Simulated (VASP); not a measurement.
# BN (I-4m2) in VASP: notebook

Runs on BN. Level: r2SCAN. Tasks: single point.

Everything below comes from runs of VASP 6.6.1. Logs are shortened: lines on timing, memory, paths and dates and some standing lists are left out, and cuts for length are marked.

## (1) The cell of the first run

Symmetry: I-4m2, No. 119, tetragonal system. The conventional cell has a = 2.552 Å, b = 2.552 Å, c = 3.501 Å, α = 90.00°, β = 90.00°, γ = 90.00°. B (site symmetry -4m2) has 4 N at 1.55 Å within 2.1 Å. N (site symmetry -4m2) has 4 B at 1.55 Å within 2.1 Å.

## (2) Single point, r2SCAN (uniaxial z strain -3.0%)

Contents of POSCAR:

```
BN
1.0
    0.0000000000      1.8048254650      1.7506807011
    1.8048254650      0.0000000000      1.7506807011
    1.8048254650      1.8048254650      0.0000000000
B N
1 1
Direct
    0.0000000000      0.0000000000      0.0000000000
    0.2500000000      0.2500000000      0.2500000000
```

Contents of INCAR.step1:

```
  PREC = Accurate
  ENCUT = 1460
  ISMEAR = 0
  SIGMA = 0.01
  LREAL = False
  LASPH = True
  NELM = 120
  NBANDS = 11
  GGA = PE
  ALGO = Normal
  EDIFF = 1E-5
  LWAVE = True
  LCHARG = False
  GGA_COMPAT = False
```

Contents of INCAR.step2:

```
  PREC = Accurate
  ENCUT = 1460
  EDIFF = 1E-6
  ISMEAR = 0
  SIGMA = 0.01
  LREAL = False
  LASPH = True
  NELM = 120
  ALGO = Normal
  ISIF = 2
  LWAVE = False
  LCHARG = False
  METAGGA = R2SCAN
  LMIXTAU = True
  NBANDS = 11
  ISTART = 1
  GGA_COMPAT = False
```

Contents of KPOINTS:

```
Automatic mesh
0
Gamma
  12 12 12
```

Potentials or basis: VASP PAW PBE potentials, release 64 (B_h, N_h).

Started as:

```sh
$ cat potpaw_PBE.64/B_h/POTCAR potpaw_PBE.64/N_h/POTCAR > POTCAR
$ cp INCAR.step1 INCAR
$ mpirun -np 1 vasp_std > vasp.out
$ cp INCAR.step2 INCAR
$ mpirun -np 1 vasp_std > vasp.out
```

OUTCAR:

```text
PREC = Accurate
   ENCUT = 1460
   EDIFF = 1E-6
   ISMEAR = 0
   LREAL = False
   LASPH = True
   NELM = 120
   ISIF = 2
   METAGGA = R2SCAN
   ISTART = 1

 ion  position               nearest neighbor table
   1  0.000  0.000  0.000-
   2  0.250  0.250  0.250-

  LATTYP: Found a body centered tetragonal cell.
 ALAT       =     2.5524086503
 C/A-ratio  =     1.3717871555

  Lattice vectors:

 A1 = (   0.0000000000,  -1.8048254650,  -1.7506807011)
 A2 = (   0.0000000000,   1.8048254650,  -1.7506807011)
 A3 = (   1.8048254650,   0.0000000000,   1.7506807011)

Analysis of symmetry for initial positions (statically):
=====================================================================
 Subroutine PRICEL returns:
 Original cell was already a primitive cell.

 Routine SETGRP: Setting up the symmetry group for a
 body centered tetragonal supercell.

 Subroutine GETGRP returns: Found  8 space group operations
 (whereof  8 operations were pure point group operations)
 out of a pool of 16 trial point group operations.

The static configuration has the point symmetry D_2d.

Analysis of symmetry for dynamics (positions and initial velocities):
=====================================================================
 Subroutine PRICEL returns:
 Original cell was already a primitive cell.

 Routine SETGRP: Setting up the symmetry group for a
 body centered tetragonal supercell.

 Subroutine GETGRP returns: Found  8 space group operations
 (whereof  8 operations were pure point group operations)
 out of a pool of 16 trial point group operations.

The dynamic configuration has the point symmetry D_2d.

 Subroutine INISYM returns: Found  8 space group operations
 (whereof  8 operations are pure point group operations),
 and found     1 'primitive' translations

----------------------------------------------------------------------------------------

                                     Primitive cell

  volume of cell :      11.4053

  direct lattice vectors                    reciprocal lattice vectors
     0.000000000  1.804825465  1.750680701    -0.277035098  0.277035098  0.285603194
     1.804825465  0.000000000  1.750680701     0.277035098 -0.277035098  0.285603194
     1.804825465  1.804825465  0.000000000     0.277035098  0.277035098 -0.285603194

  length of vectors
     2.514414022  2.514414022  2.552408650     0.484836133  0.484836133  0.484836133

  position of ions in fractional coordinates (direct lattice)
     0.000000000  0.000000000  0.000000000
     0.250000000  0.250000000  0.250000000

  ion indices of the primitive-cell ions
   primitive index   ion index
                 1           1
                 2           2

----------------------------------------------------------------------------------------

 KPOINTS: Automatic mesh

Automatic generation of k-mesh.
 Grid dimensions read from file:
 generate k-points for:   12   12   12

 Generating k-lattice:

  Cartesian coordinates                     Fractional coordinates (reciprocal lattice)
    -0.023086258  0.023086258  0.023800266     0.083333333 -0.000000000  0.000000000
     0.023086258 -0.023086258  0.023800266    -0.000000000  0.083333333  0.000000000
     0.023086258  0.023086258 -0.023800266     0.000000000  0.000000000  0.083333333

  Length of vectors
     0.040403011  0.040403011  0.040403011

  Shift w.r.t. Gamma in fractional coordinates (k-lattice)
     0.000000000  0.000000000  0.000000000

 Subroutine IBZKPT returns following result:
 ===========================================

 Found    163 irreducible k-points:

 Following reciprocal coordinates:
            Coordinates               Weight
  0.000000  0.000000  0.000000      1.000000
  0.083333  0.000000  0.000000      8.000000
  0.166667  0.000000  0.000000      8.000000
  0.250000  0.000000  0.000000      8.000000
  0.333333 -0.000000  0.000000      8.000000
  0.416667  0.000000  0.000000      8.000000
[... 16 lines left out ...]
  0.500000  0.166667  0.000000      8.000000
 -0.416667  0.166667  0.000000      8.000000
 [... further k-points ...]
   k-points           NKPTS =    163   k-points in BZ     NKDIM =    163   number of bands    NBANDS=     11
   number of dos      NEDOS =    301   number of ions     NIONS =      2
   total plane-waves  NPLWV =  32768
   dimension x,y,z NGX =    32 NGY =   32 NGZ =   32
   dimension x,y,z NGXF=    64 NGYF=   64 NGZF=   64
   ions per type =               1   1
   NGX,Y,Z   is equivalent  to a cutoff of  21.16, 21.16, 20.84 a.u.
   NGXF,Y,Z  is equivalent  to a cutoff of  42.31, 42.31, 41.69 a.u.
 SYSTEM =  unknown system
   PREC   = accura    normal or accurate (medium, high low for compatibility)
   ISTART =      1    job   : 0-new  1-cont  2-samecut
   ICHARG =      0    charge: 1-file 2-atom 10-const
   ISPIN  =      1    spin polarized calculation?
   LNONCOLLINEAR =      F non collinear calculations
   LSORBIT =      F    spin-orbit coupling
   LASPH  =      T    aspherical Exc in radial PAW
   ENCUT  = 1460.0 eV 107.31 Ry   10.36 a.u.   7.83  7.83  7.95*2*pi/ulx,y,z
   NELM   =    120;   NELMIN=  2; NELMDL=  0     # of ELM steps
   EDIFF  = 0.1E-05   stopping-criterion for ELM
   LREAL  =      F    real-space projection
   EDIFFG = 0.1E-04   stopping-criterion for IOM
   NSW    =      0    number of steps for IOM
   IBRION =     -1    ionic relax: 0-MD 1-quasi-New 2-CG
   NFREE  =      0    steps in history (QN), initial steepest desc. (CG)
   ISIF   =      2    stress and relaxation
   ISYM   =      2    0-nonsym 1-usesym 2-fastsym
   POTIM  = 0.5000    time-step for ionic-motion
   TEBEG  =    0.0;   TEEND  =   0.0 temperature during run
   PSTRESS=    0.0 pullay stress
   NELECT =       8.0000    total number of electrons
   NUPDOWN=      -1.0000    fix difference up-down
   EMIN   =  10.00;   EMAX   =-10.00  energy-range for DOS
   EFERMI =   0.00;   METHOD = LEGACY
   ISMEAR =     0;   SIGMA  =   0.01  broadening in eV -4-tet -1-fermi 0-gaus
   EFERMI_NEDOS =   21; number of points for ismear=-14 and -15
   IALGO  =     38    algorithm
   IMIX   =      4    mixing-type and parameters
     AMIX     =   0.40;   BMIX     =  1.00
     AMIX_MAG =   1.60;   BMIX_MAG =  1.00
  volume/ion in A,a.u.               =       5.70        38.48
  Fermi-wavevector in a.u.,A,eV,Ry     =   1.454574  2.748746 28.786995  2.115784
  Thomas-Fermi vector in A             =   2.571709
   LORBIT       =      0    0 simple, 1 ext, 2 COOP (PROOUT), +10 PAW based schemes
   METAGGA = R2SCAN    functional components
   LHFCALC =     F    Hartree Fock is set to
   AEXX    =    0.0000 exact exchange contribution
   IVDW    =     0    specifies the selected vdW correction
   LEPSILON=     F    determine dielectric tensor
   LRPA    =     F    only Hartree local field effects (RPA)
 non-spin polarized calculation
 Gauss-broadening in eV      SIGMA  =   0.01
  energy-cutoff  :     1460.00
  volume of cell :       11.41
 maximum number of plane-waves:      1464
   NGX = 15   NGY = 15   NGZ = 15

 number of electron       8.0000000 magnetization

 Free energy of the ion-electron system (eV)
  ---------------------------------------------------
  ext. energy  EPLUGINS =         0.00000000
  ---------------------------------------------------
  free energy    TOTEN  =       -19.17656648 eV

  energy without entropy =      -19.17656648  energy(sigma->0) =      -19.17656648

 E-fermi :   9.7797     XC(G=0): -13.9454

 val. band max:        9.6172374971   @ k =   0.0000   0.0000   0.0000
 cond. band min:      14.0906348912   @ k =   0.5000   0.5000   0.0000
 fundamental gap:      4.4733973942
 Fermi energy:         9.7796610525

 k-point     1 :       0.0000    0.0000    0.0000
  band No.  band energies     occupation
      1     -12.2723      2.00000
      2       9.3198      2.00000
      3       9.3198      2.00000
      4       9.6172      2.00000
      5      19.0037      0.00000
      6      19.2265      0.00000
      7      19.2265      0.00000
      8      21.0858      0.00000
      9      36.2675      0.00000
     10      37.7415      0.00000
     11      39.1756      0.00000

 k-point     2 :       0.0833    0.0000    0.0000
  band No.  band energies     occupation
      1     -12.0924      2.00000
      2       8.4307      2.00000
      3       9.1141      2.00000
      4       9.3561      2.00000
      5      19.2323      0.00000
      6      19.5183      0.00000
      7      19.5644      0.00000
      8      21.6505      0.00000
      9      35.8159      0.00000
     10      35.9227      0.00000
     11      36.8945      0.00000

 k-point     3 :       0.1667    0.0000    0.0000
  band No.  band energies     occupation
      1     -11.5592      2.00000
      2       6.2030      2.00000
      3       8.6127      2.00000
      4       8.9042      2.00000
      5      19.6514      0.00000
      6      20.1758      0.00000
      7      20.2459      0.00000
      8      23.0368      0.00000
      9      34.3446      0.00000
     10      34.8330      0.00000
     11      35.6380      0.00000

 k-point     4 :       0.2500    0.0000    0.0000
  band No.  band energies     occupation
      1     -10.6986      2.00000
      2       3.5681      2.00000
      3       8.0316      2.00000
      4       8.3955      2.00000
      5      19.9813      0.00000
      6      20.7487      0.00000
      7      20.9651      0.00000
      8      24.4611      0.00000
      9      34.1563      0.00000
     10      34.2627      0.00000
     11      35.0942      0.00000
[... 239 lines left out ...]
 k-point    22 :       0.4167    0.1667    0.0000
  band No.  band energies     occupation
      1      -8.5443      2.00000
      2       0.6049      2.00000
      3       6.0060      2.00000
      4       6.3254      2.00000
      5      18.4959      0.00000
      6      23.3229      0.00000
      7      23.4271      0.00000
      8      24.2522      0.00000
      9      31.7521      0.00000
     10      38.1291      0.00000
     11      39.7274      0.00000

 k-point    23 :       0.5000    0.1667    0.0000
  band No.  band energies     occupation
      1      -7.5478      2.00000
      2      -1.0090      2.00000
      3       5.7243      2.00000
      4       6.0658      2.00000
      5      18.8143      0.00000
      6      23.1204      0.00000
      7      23.2801      0.00000
      8      25.7797      0.00000
      9      31.9755      0.00000
     10      38.2828      0.00000
     11      38.9999      0.00000

 k-point    24 :      -0.4167    0.1667    0.0000
  band No.  band energies     occupation
      1      -7.4217      2.00000
      2      -1.2008      2.00000
      3       5.2858      2.00000
      4       6.3967      2.00000
      5      19.2441      0.00000
      6      22.7125      0.00000
      7      23.1380      0.00000
      8      26.7547      0.00000
      9      32.0085      0.00000
     10      36.4294      0.00000
     11      38.4354      0.00000

 [... further k-points ...]
[... 5 lines left out ...]
  --------------------------------------------------------------------------------------
  -------------------------------------------------------------------------------------
  Total        0.4004856      0.4004856      1.7869879      0.0000000      0.0000000      0.0000000
  in kB       56.2587503     56.2587503    251.0295418      0.0000000      0.0000000      0.0000000
  external PRESSURE =     121.1823475 kB  Pullay stress =       0.0000000 kB

 VOLUME and BASIS-vectors are now :
 -----------------------------------------------------------------------------
  energy-cutoff  :     1460.00
  volume of cell :       11.41
      direct lattice vectors                 reciprocal lattice vectors
     0.000000000  1.804825465  1.750680701    -0.277035098  0.277035098  0.285603194
     1.804825465  0.000000000  1.750680701     0.277035098 -0.277035098  0.285603194
     1.804825465  1.804825465  0.000000000     0.277035098  0.277035098 -0.285603194

 POSITION                                       TOTAL-FORCE (eV/Angst)
 -----------------------------------------------------------------------------------
      0.00000      0.00000      0.00000         0.000000      0.000000      0.000000
      0.90241      0.90241      0.87534        -0.000000     -0.000000     -0.000000
 -----------------------------------------------------------------------------------
    total drift:                               -0.000000     -0.000000      0.000000

  FREE ENERGIE OF THE ION-ELECTRON SYSTEM (eV)
  ---------------------------------------------------
  free  energy   TOTEN  =       -19.1765664789 eV

  energy  without entropy=      -19.1765664789  energy(sigma->0) =      -19.17656648
```

Run time: 3 min. Hardware: 1 thread of Intel Xeon Platinum 8259CL at 2.50GHz (Skylake/Cascade Lake), shared host; peak memory 0.24 GiB.

Results:

| Item | Value |
| --- | --- |
| Free energy | -19.1766 eV |
| Pressure | 12.1 GPa |
| Band gap on the k mesh | 4.47 eV (least direct gap 9.39 eV) |

Stress tensor (GPa, compression positive):
```
 5.63  0.00  0.00
 0.00  5.63  0.00
 0.00  0.00 25.10
```

Levels at points of the mesh, in eV from the valence-band top:
```
           k point  band 2  band 3  band 4  band 5  band 6  band 7
(0.00, 0.00, 0.00)   -0.30   -0.30    0.00    9.39    9.61    9.61
(0.50, 0.00, 0.00)  -11.60   -2.52   -2.03   10.72   11.30   12.02
(0.50, 0.50, 0.00)   -9.43   -5.75   -5.75    4.47    9.32   19.70
(0.50, 0.00, 0.50)   -9.90   -5.32   -5.30    5.03   10.09   19.34
```

Caveat: the cell differs from its parent crystal (uniaxial z strain -3.0%); the stress differs along the axes, from 6 to 25 GPa; the PAW data sets were made with another functional, which shifts forces and pressure a little.

## (3) Single point, r2SCAN (uniaxial z strain -4.0%)

Contents of POSCAR:

```
BN
1.0
    0.0000000000      1.8048254650      1.7326324464
    1.8048254650      0.0000000000      1.7326324464
    1.8048254650      1.8048254650      0.0000000000
B N
1 1
Direct
    0.0000000000      0.0000000000      0.0000000000
    0.2500000000      0.2500000000      0.2500000000
```

Contents of INCAR.step1:

```
PREC = Accurate
ENCUT = 1460
ISMEAR = 0
SIGMA = 0.01
LREAL = F
LASPH = T
NELM = 120
NBANDS = 11
GGA = PE
ALGO = Normal
EDIFF = 1E-5
LWAVE = T
LCHARG = F
GGA_COMPAT = F
```

Contents of INCAR.step2:

```
PREC = Accurate
ENCUT = 1460
EDIFF = 1E-6
ISMEAR = 0
SIGMA = 0.01
LREAL = F
LASPH = T
NELM = 120
ALGO = Normal
ISIF = 2
LWAVE = F
LCHARG = F
METAGGA = R2SCAN
LMIXTAU = T
NBANDS = 11
ISTART = 1
GGA_COMPAT = F
```

KPOINTS is that of step 2.

Potentials or basis: VASP PAW PBE potentials, release 64 (B_h, N_h).

Started as:

```sh
$ cat potpaw_PBE.64/B_h/POTCAR potpaw_PBE.64/N_h/POTCAR > POTCAR
$ cp INCAR.step1 INCAR
$ mpirun -np 1 vasp_std > vasp.out
$ cp INCAR.step2 INCAR
$ mpirun -np 1 vasp_std > vasp.out
```

Wall time 2.7 min (1 thread of AMD EPYC 9R45 (Zen 5), shared host); peak memory 0.21 GiB.

It converged, with:

```
Free energy            : -19.1547 eV
Pressure               : 16.7 GPa
Band gap on the k mesh : 4.30 eV (least direct gap 9.33 eV)
```

Stress tensor (GPa, compression positive):
```
 8.05  0.00  0.00
 0.00  8.05  0.00
 0.00  0.00 34.00
```

Levels at points of the mesh, in eV from the valence-band top:
```csv
k point,band 1,band 2,band 3,band 4,band 5,band 6,band 7,band 8
"(0.00, 0.00, 0.00)",-22.08,-0.39,-0.39,0.00,9.33,9.63,9.63,11.58
"(0.50, 0.00, 0.00)",-17.56,-11.76,-2.69,-2.03,10.62,11.22,12.28,16.66
"(0.50, 0.50, 0.00)",-15.73,-9.46,-5.97,-5.97,4.30,9.15,19.81,19.81
"(0.50, 0.00, 0.50)",-16.24,-10.09,-5.39,-5.36,5.06,10.18,19.32,19.98
```

Caveat: the cell differs from its parent crystal (uniaxial z strain -4.0%); the stress differs along the axes, from 8 to 34 GPa; the PAW data sets were made with another functional, which shifts forces and pressure a little. A k mesh can miss the band edges.

## (4) Single point, r2SCAN (uniaxial z strain -1.0%)

Contents of POSCAR:

```
BN
1.0
    0.0000000000      1.8048254650      1.7867772104
    1.8048254650      0.0000000000      1.7867772104
    1.8048254650      1.8048254650      0.0000000000
B N
1 1
Direct
    0.0000000000      0.0000000000      0.0000000000
    0.2500000000      0.2500000000      0.2500000000
```

Contents of INCAR.step1:

```
SYSTEM = BN
PREC     = Accurate       ! precision mode
ENCUT    = 1460           ! plane-wave cutoff, eV
ISMEAR   = 0              ! smearing method
SIGMA    = 0.01           ! smearing width, eV
LREAL    = .False.        ! projectors in reciprocal space
LASPH    = .True.         ! aspherical terms in the spheres
NELM     = 120            ! most SCF steps
NBANDS   = 11             ! bands
GGA      = PE             ! functional
ALGO     = Normal         ! electronic algorithm
EDIFF    = 1E-5           ! SCF threshold, eV
LWAVE    = .True.         ! write WAVECAR
LCHARG   = .False.        ! write CHGCAR
GGA_COMPAT= .False.
```

Contents of INCAR.step2:

```
SYSTEM = BN
PREC     = Accurate       ! precision mode
ENCUT    = 1460           ! plane-wave cutoff, eV
EDIFF    = 1E-6           ! SCF threshold, eV
ISMEAR   = 0              ! smearing method
SIGMA    = 0.01           ! smearing width, eV
LREAL    = .False.        ! projectors in reciprocal space
LASPH    = .True.         ! aspherical terms in the spheres
NELM     = 120            ! most SCF steps
ALGO     = Normal         ! electronic algorithm
ISIF     = 2              ! what is computed and relaxed
LWAVE    = .False.        ! write WAVECAR
LCHARG   = .False.        ! write CHGCAR
METAGGA  = R2SCAN         ! meta-GGA
LMIXTAU  = .True.       
NBANDS   = 11             ! bands
ISTART   = 1            
GGA_COMPAT= .False.
```

Contents of KPOINTS:

```
Automatic mesh
0
Gamma
  12 12 12
  0 0 0
```

Started as:

```sh
$ cat potpaw_PBE.64/B_h/POTCAR potpaw_PBE.64/N_h/POTCAR > POTCAR
$ cp INCAR.step1 INCAR
$ mpirun -np 1 vasp_std > vasp.out
$ cp INCAR.step2 INCAR
$ mpirun -np 1 vasp_std > vasp.out
```

It took 2.9 min on 1 thread of Intel Xeon Platinum 8488C (Sapphire Rapids), shared host; peak memory 0.24 GiB.

Results (log left out):

```yaml
Free_energy: -19.2011 eV
Pressure: 3.6 GPa
Band_gap_on_the_k_mesh: 4.82 eV (least direct gap 9.51 eV)
```

Stress tensor (GPa, compression positive):
```
1.39 0.00 0.00
0.00 1.39 0.00
0.00 0.00 7.89
```

Levels at points of the mesh, in eV from the valence-band top:
| k point | band 1 | band 2 | band 3 | band 4 | band 5 | band 6 | band 7 | band 8 | band 9 |
| --- | --- | --- | --- | --- | --- | --- | --- | --- | --- |
| (0.00, 0.00, 0.00) | -21.52 | -0.10 | -0.10 | 0.00 | 9.51 | 9.58 | 9.58 | 11.25 | 26.36 |
| (0.50, 0.00, 0.00) | -17.15 | -11.28 | -2.19 | -2.02 | 10.87 | 11.44 | 11.62 | 16.50 | 25.04 |
| (0.50, 0.50, 0.00) | -15.63 | -9.38 | -5.32 | -5.32 | 4.82 | 9.67 | 19.47 | 19.47 | 22.54 |
| (0.50, 0.00, 0.50) | -15.75 | -9.53 | -5.18 | -5.18 | 5.01 | 9.92 | 19.36 | 19.52 | 22.32 |

Caveat: the cell differs from its parent crystal (uniaxial z strain -1.0%); the stress differs along the axes, from 1 to 8 GPa; the PAW data sets were made with another functional, which shifts forces and pressure a little. A k mesh can miss the band edges.

## (5) The runs side by side

| cell | gap on the mesh (eV) | pressure (GPa) |
| --- | --- | --- |
| a = 2.514, b = 2.514, c = 2.552 Å, angles 59.5, 59.5, 61.0°, 2 atoms | 4.47 | 12.1 |
| a = 2.502, b = 2.502, c = 2.552 Å, angles 59.3, 59.3, 61.3°, 2 atoms | 4.30 | 16.7 |
| a = 2.540, b = 2.540, c = 2.552 Å, angles 59.8, 59.8, 60.3°, 2 atoms | 4.82 | 3.6 |

Alike in all rows: task single point; level r2SCAN; potentials or basis VASP PAW PBE potentials, release 64 (B_h, N_h); no spin polarisation; k mesh 12 × 12 × 12; cutoff (eV) 1460; smearing gaussian 0.01 eV.

Caveats: the PAW data sets were made with another functional, which shifts forces and pressure a little; the stress differs along the axes, from 6 to 25 GPa (at least some runs); the stress differs along the axes, from 8 to 34 GPa (at least some runs); the stress differs along the axes, from 1 to 8 GPa (at least some runs).

Total energies depend on the potentials used, so only differences within one code and one set of settings carry meaning.
